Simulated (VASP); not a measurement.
# AlW14 (a cell with a defect) in VASP: single point with PBE

Aim: the single point of AlW14 (a cell with a defect) with PBE.

Program: VASP 6.6.1. These are calculated values, not measurements. Logs are shortened: lines on timing, memory, paths and dates and some standing lists are left out, and cuts for length are marked.

**1. The cell of the first run**

The cell holds a defect, 15 atoms: a = 6.368 Å, b = 6.368 Å, c = 6.368 Å, α = 90.00°, β = 90.00°, γ = 90.00°.

**2. Single point, PBE**

INCAR reads:

```
SYSTEM = AlW14
PREC     = Accurate       ! precision mode
ENCUT    = 400            ! plane-wave cutoff, eV
EDIFF    = 1E-6           ! SCF threshold, eV
ISMEAR   = 1              ! smearing method
SIGMA    = 0.1            ! smearing width, eV
LREAL    = .False.        ! projectors in reciprocal space
LASPH    = .True.         ! aspherical terms in the spheres
NELM     = 120            ! most SCF steps
ALGO     = Normal         ! electronic algorithm
ISIF     = 2              ! what is computed and relaxed
LWAVE    = .False.        ! write WAVECAR
LCHARG   = .False.        ! write CHGCAR
GGA      = PE             ! functional
NBANDS   = 112            ! bands
GGA_COMPAT= .False.
```

KPOINTS reads:

```
regular mesh
0
Gamma
  3 3 3
  0 0 0
```

POSCAR reads:

```
AlW14
1.0
    6.3684112200      0.0000000000      0.0000000000
    0.0000000000      6.3684112200      0.0000000000
    0.0000000000      0.0000000000      6.3684112200
W Al
14 1
Direct
   -0.0003124447     -0.0016336466     -0.0013173650
    0.0019873038      0.0006551559      0.4998651993
    0.2497771775      0.2484536393      0.7483971176
    0.0019907698      0.4995465260      0.0009831490
    0.2497816529      0.7480785302      0.2487706116
   -0.0061246770      0.5031978467      0.5035292429
    0.2520112218      0.7444421238      0.7447603166
    0.5008680672      0.0006702323      0.0009846233
    0.7494076607      0.2484483043      0.2487702691
    0.5045284229     -0.0074521099      0.5035249957
    0.7457646680      0.2506807223      0.7447572216
    0.5045333553      0.5032079480     -0.0071331890
    0.7457667247      0.7444390003      0.2509954477
    0.7487794724      0.7474459599      0.7477673154
    0.2665255205      0.2652073892      0.2655249151
```

Potentials or basis: VASP PAW PBE potentials, release 64 (W_sv, Al).

The run is started by

```bash
cat potpaw_PBE.64/W_sv/POTCAR potpaw_PBE.64/Al/POTCAR > POTCAR
mpirun -np 1 vasp_std > vasp.out
```

OUTCAR:

```text
SYSTEM = AlW14
   PREC = Accurate
   ENCUT = 400
   EDIFF = 1E-6
   ISMEAR = 1
   LREAL = .False.
   LASPH = .True.
   NELM = 120
   ISIF = 2
   GGA = PE

 ion  position               nearest neighbor table
   1  1.000  0.998  0.999-   9 2.76   3 2.76   5 2.76  14 2.77  13 2.79  11 2.79   7 2.80  15 2.94
                             2 3.18   8 3.18   4 3.18   4 3.19   8 3.19   2 3.19
   2  0.002  0.001  0.500-   3 2.74   7 2.76  11 2.76   5 2.76   9 2.76  14 2.77  13 2.80  15 2.81
                             6 3.17  10 3.17   1 3.18   1 3.19  10 3.20   6 3.20
   3  0.250  0.248  0.748-   2 2.74   1 2.76   8 2.76   4 2.76  12 2.77   6 2.78  10 2.78  15 3.08
                            11 3.16   7 3.16   7 3.21  11 3.21  15 3.30
   4  0.002  0.500  0.001-   5 2.74  13 2.76   7 2.76   3 2.76   9 2.76  14 2.77  11 2.80  15 2.81
                             6 3.17  12 3.17   1 3.18   1 3.19  12 3.20   6 3.20
   5  0.250  0.748  0.249-   4 2.74   1 2.76   8 2.76   2 2.76  10 2.77  12 2.78   6 2.78  15 3.08
                            13 3.16   7 3.16   7 3.21  13 3.21  15 3.30
   6  0.994  0.503  0.504-  14 2.70   7 2.72  11 2.73  13 2.73  15 2.76   9 2.77   3 2.78   5 2.78
                             4 3.17   2 3.17   2 3.20   4 3.20
   7  0.252  0.744  0.745-   6 2.72  10 2.73  12 2.73   2 2.76   4 2.76   1 2.80   8 2.80   3 3.16
                             5 3.16  14 3.16  14 3.20   5 3.21   3 3.21
   8  0.501  0.001  0.001-   9 2.74  11 2.76  13 2.76   3 2.76   5 2.76  14 2.77   7 2.80  15 2.81
                            10 3.17  12 3.17   1 3.18   1 3.19  12 3.20  10 3.20
   9  0.749  0.248  0.249-   8 2.74   1 2.76   2 2.76   4 2.76   6 2.77  10 2.78  12 2.78  15 3.08
                            11 3.16  13 3.16  13 3.21  11 3.21  15 3.30
  10  0.505  0.993  0.504-  14 2.70  11 2.72   7 2.73  13 2.73  15 2.76   5 2.77   3 2.78   9 2.78
                             2 3.17   8 3.17   8 3.20   2 3.20
  11  0.746  0.251  0.745-  10 2.72   6 2.73  12 2.73   8 2.76   2 2.76   1 2.79   4 2.80   9 3.16
                             3 3.16  14 3.16  14 3.20   3 3.21   9 3.21
  12  0.505  0.503  0.993-  14 2.70  13 2.72   7 2.73  11 2.73  15 2.76   3 2.77   5 2.78   9 2.78
                             4 3.17   8 3.17   8 3.20   4 3.20
  13  0.746  0.744  0.251-  12 2.72  10 2.73   6 2.73   4 2.76   8 2.76   1 2.79   2 2.80   5 3.16
                             9 3.16  14 3.16  14 3.20   9 3.21   5 3.21
  14  0.749  0.747  0.748-   6 2.70  12 2.70  10 2.70   1 2.77   2 2.77   4 2.77   8 2.77  11 3.16
                             7 3.16  13 3.16  13 3.20   7 3.20  11 3.20
  15  0.267  0.265  0.266-   6 2.76  10 2.76  12 2.76   4 2.81   8 2.81   2 2.81   1 2.94   5 3.08
                             3 3.08   9 3.08   9 3.30   3 3.30   5 3.30

  LATTYP: Found a simple cubic cell.
 ALAT       =     6.3684112200

  Lattice vectors:

 A1 = (   6.3684112200,   0.0000000000,   0.0000000000)
 A2 = (   0.0000000000,   6.3684112200,   0.0000000000)
 A3 = (   0.0000000000,   0.0000000000,   6.3684112200)

Analysis of symmetry for initial positions (statically):
=====================================================================
 Subroutine PRICEL returns:
 Original cell was already a primitive cell.

 Routine SETGRP: Setting up the symmetry group for a
 simple cubic supercell.

 Subroutine GETGRP returns: Found  1 space group operations
 (whereof  1 operations were pure point group operations)
 out of a pool of 48 trial point group operations.

The static configuration has the point symmetry C_1 .

Analysis of symmetry for dynamics (positions and initial velocities):
=====================================================================
 Subroutine PRICEL returns:
 Original cell was already a primitive cell.

 Routine SETGRP: Setting up the symmetry group for a
 simple cubic supercell.

 Subroutine GETGRP returns: Found  1 space group operations
 (whereof  1 operations were pure point group operations)
 out of a pool of 48 trial point group operations.

The dynamic configuration has the point symmetry C_1 .

 Subroutine INISYM returns: Found  1 space group operations
 (whereof  1 operations are pure point group operations),
 and found     1 'primitive' translations

----------------------------------------------------------------------------------------

                                     Primitive cell

  volume of cell :     258.2815

  direct lattice vectors                    reciprocal lattice vectors
     6.368411220  0.000000000  0.000000000     0.157025036  0.000000000  0.000000000
     0.000000000  6.368411220  0.000000000     0.000000000  0.157025036  0.000000000
     0.000000000  0.000000000  6.368411220     0.000000000  0.000000000  0.157025036
[... 71 lines left out ...]
  0.333333  0.333333  0.000000      2.000000
  0.000000  0.333333  0.333333      2.000000
  0.333333  0.000000  0.333333      2.000000
 -0.333333  0.333333  0.000000      2.000000
 -0.333333  0.000000  0.333333      2.000000
  0.000000 -0.333333  0.333333      2.000000
  0.333333  0.333333  0.333333      2.000000
 -0.333333  0.333333  0.333333      2.000000
 -0.333333 -0.333333  0.333333      2.000000
  0.333333 -0.333333  0.333333      2.000000
   k-points           NKPTS =     14   k-points in BZ     NKDIM =     14   number of bands    NBANDS=    112
   number of dos      NEDOS =    301   number of ions     NIONS =     15
   total plane-waves  NPLWV =  74088
   dimension x,y,z NGX =    42 NGY =   42 NGZ =   42
   dimension x,y,z NGXF=    84 NGYF=   84 NGZF=   84
   ions per type =              14   1
   NGX,Y,Z   is equivalent  to a cutoff of  10.96, 10.96, 10.96 a.u.
   NGXF,Y,Z  is equivalent  to a cutoff of  21.93, 21.93, 21.93 a.u.
 SYSTEM =  AlW14
   PREC   = accura    normal or accurate (medium, high low for compatibility)
   ISTART =      0    job   : 0-new  1-cont  2-samecut
   ICHARG =      2    charge: 1-file 2-atom 10-const
   ISPIN  =      1    spin polarized calculation?
   LNONCOLLINEAR =      F non collinear calculations
   LSORBIT =      F    spin-orbit coupling
   LASPH  =      T    aspherical Exc in radial PAW
   ENCUT  =  400.0 eV  29.40 Ry    5.42 a.u.  10.39 10.39 10.39*2*pi/ulx,y,z
   NELM   =    120;   NELMIN=  2; NELMDL= -5     # of ELM steps
   EDIFF  = 0.1E-05   stopping-criterion for ELM
   LREAL  =      F    real-space projection
   EDIFFG = 0.1E-04   stopping-criterion for IOM
   NSW    =      0    number of steps for IOM
   IBRION =     -1    ionic relax: 0-MD 1-quasi-New 2-CG
   NFREE  =      0    steps in history (QN), initial steepest desc. (CG)
   ISIF   =      2    stress and relaxation
   ISYM   =      2    0-nonsym 1-usesym 2-fastsym
   POTIM  = 0.5000    time-step for ionic-motion
   TEBEG  =    0.0;   TEEND  =   0.0 temperature during run
   PSTRESS=    0.0 pullay stress
   NELECT =     199.0000    total number of electrons
   NUPDOWN=      -1.0000    fix difference up-down
   EMIN   =  10.00;   EMAX   =-10.00  energy-range for DOS
   EFERMI =   0.00;   METHOD = LEGACY
   ISMEAR =     1;   SIGMA  =   0.10  broadening in eV -4-tet -1-fermi 0-gaus
   EFERMI_NEDOS =   21; number of points for ismear=-14 and -15
   IALGO  =     38    algorithm
   IMIX   =      4    mixing-type and parameters
     AMIX     =   0.40;   BMIX     =  1.00
     AMIX_MAG =   1.60;   BMIX_MAG =  1.00
  volume/ion in A,a.u.               =      17.22       116.20
  Fermi-wavevector in a.u.,A,eV,Ry     =   1.500818  2.836135 30.646515  2.252455
  Thomas-Fermi vector in A             =   2.612269
   LORBIT       =      0    0 simple, 1 ext, 2 COOP (PROOUT), +10 PAW based schemes
   GGA     = PE    functional components
   LHFCALC =     F    Hartree Fock is set to
   AEXX    =    0.0000 exact exchange contribution
   IVDW    =     0    specifies the selected vdW correction
   LEPSILON=     F    determine dielectric tensor
   LRPA    =     F    only Hartree local field effects (RPA)
 non-spin polarized calculation
 Methfessel and Paxton  Order N= 1 SIGMA  =   0.10
  energy-cutoff  :      400.00
  volume of cell :      258.28
 maximum number of plane-waves:      4701
 NGX is ok and might be reduce to    42
   NGX = 21   NGY = 21   NGZ = 21

 number of electron     198.9999990 magnetization

 Free energy of the ion-electron system (eV)
  ---------------------------------------------------
  ext. energy  EPLUGINS =         0.00000000
  ---------------------------------------------------
  free energy    TOTEN  =      -181.68363231 eV

  energy without entropy =     -181.67030184  energy(sigma->0) =     -181.67918882

 E-fermi :   9.6478     XC(G=0): -12.8894

 val. band max:        9.6414966114   @ k =   0.0000   0.0000   0.0000
 cond. band min:       9.7056012808   @ k =   0.3333   0.3333   0.0000
 fundamental gap:      0.0641046693
 Fermi energy:         9.6478340066

 k-point     1 :       0.0000    0.0000    0.0000
  band No.  band energies     occupation
      1     -64.2019      2.00000
      2     -64.1451      2.00000
      3     -64.1450      2.00000
      4     -64.1256      2.00000
      5     -64.1256      2.00000
      6     -64.1173      2.00000
[... 1585 lines left out ...]
    110      11.9911      0.00000
    111      12.0196      0.00000
 [bands above 111 left out]

------------------------ aborting loop because EDIFF is reached ----------------------------------------

  FORCE on cell =-STRESS in cart. coord.  units (eV):
  Direction    XX          YY          ZZ          XY          YZ          ZX
  --------------------------------------------------------------------------------------
  -------------------------------------------------------------------------------------
  Total      -10.6421646    -10.6412507    -10.6414634     -0.4638520     -0.4639064     -0.4641375
  in kB      -66.0157040    -66.0100347    -66.0113541     -2.8773767     -2.8777141     -2.8791475
  external PRESSURE =     -66.0123643 kB  Pullay stress =       0.0000000 kB

 VOLUME and BASIS-vectors are now :
 -----------------------------------------------------------------------------
  energy-cutoff  :      400.00
  volume of cell :      258.28
      direct lattice vectors                 reciprocal lattice vectors
     6.368411220  0.000000000  0.000000000     0.157025036  0.000000000  0.000000000
     0.000000000  6.368411220  0.000000000     0.000000000  0.157025036  0.000000000
     0.000000000  0.000000000  6.368411220     0.000000000  0.000000000  0.157025036

 POSITION                                       TOTAL-FORCE (eV/Angst)
 -----------------------------------------------------------------------------------
      6.36642      6.35801      6.36002         0.008716      0.008237      0.008478
      0.01266      0.00417      3.18335         0.006370      0.006593     -0.006371
      1.59068      1.58225      4.76610         0.005642      0.005412     -0.002733
      0.01268      3.18132      0.00626         0.006276     -0.006411      0.006334
      1.59071      4.76407      1.58427         0.005312     -0.002730      0.005597
      6.32941      3.20457      3.20668         0.011188     -0.009126     -0.010184
      1.60491      4.74091      4.74294         0.007075     -0.006788     -0.006687
      3.18973      0.00427      0.00627        -0.006085      0.005804      0.006079
      4.77254      1.58222      1.58427        -0.002846      0.005843      0.005650
      3.21304      6.32095      3.20665        -0.009438      0.011171     -0.009707
      4.74934      1.59644      4.74292        -0.006623      0.007159     -0.006543
      3.21308      3.20464      6.32298        -0.009865     -0.009794      0.011285
      4.74935      4.74089      1.59844        -0.006628     -0.006685      0.007635
      4.76854      4.76004      4.76209        -0.009554     -0.008810     -0.009124
      1.69734      1.68895      1.69097         0.000462      0.000125      0.000291
 -----------------------------------------------------------------------------------
    total drift:                                0.000138      0.000000      0.000025

  FREE ENERGIE OF THE ION-ELECTRON SYSTEM (eV)
  ---------------------------------------------------
  free  energy   TOTEN  =      -181.6836323148 eV

  energy  without entropy=     -181.6703018393  energy(sigma->0) =     -181.67918882
```

Run time: 9.6 min. Hardware: 1 thread of Oxide Virtual Turin-like, shared host; peak memory 0.33 GiB.

Results:

| Property | Result |
| --- | --- |
| Free energy | -181.6836 eV |
| Pressure | -6.6 GPa |
| Largest force | 0.018 eV/Å |
| Band gap on the k mesh | zero (an odd number of electrons rules out a gap without spin polarisation) |

Forces in eV/Å, atoms in the order of the input:
```
W    0.009  0.008  0.008
W    0.006  0.007 -0.006
W    0.006  0.005 -0.003
W    0.006 -0.006  0.006
W    0.005 -0.003  0.006
W    0.011 -0.009 -0.010
W    0.007 -0.007 -0.007
W   -0.006  0.006  0.006
W   -0.003  0.006  0.006
W   -0.009  0.011 -0.010
W   -0.007  0.007 -0.007
W   -0.010 -0.010  0.011
W   -0.007 -0.007  0.008
W   -0.010 -0.009 -0.009
Al   0.000  0.000  0.000
```

Caveat: spin-orbit coupling is left out, which moves the levels of the heavy elements.

The gap in the log of VASP goes by the Fermi energy; the results here count the filled bands.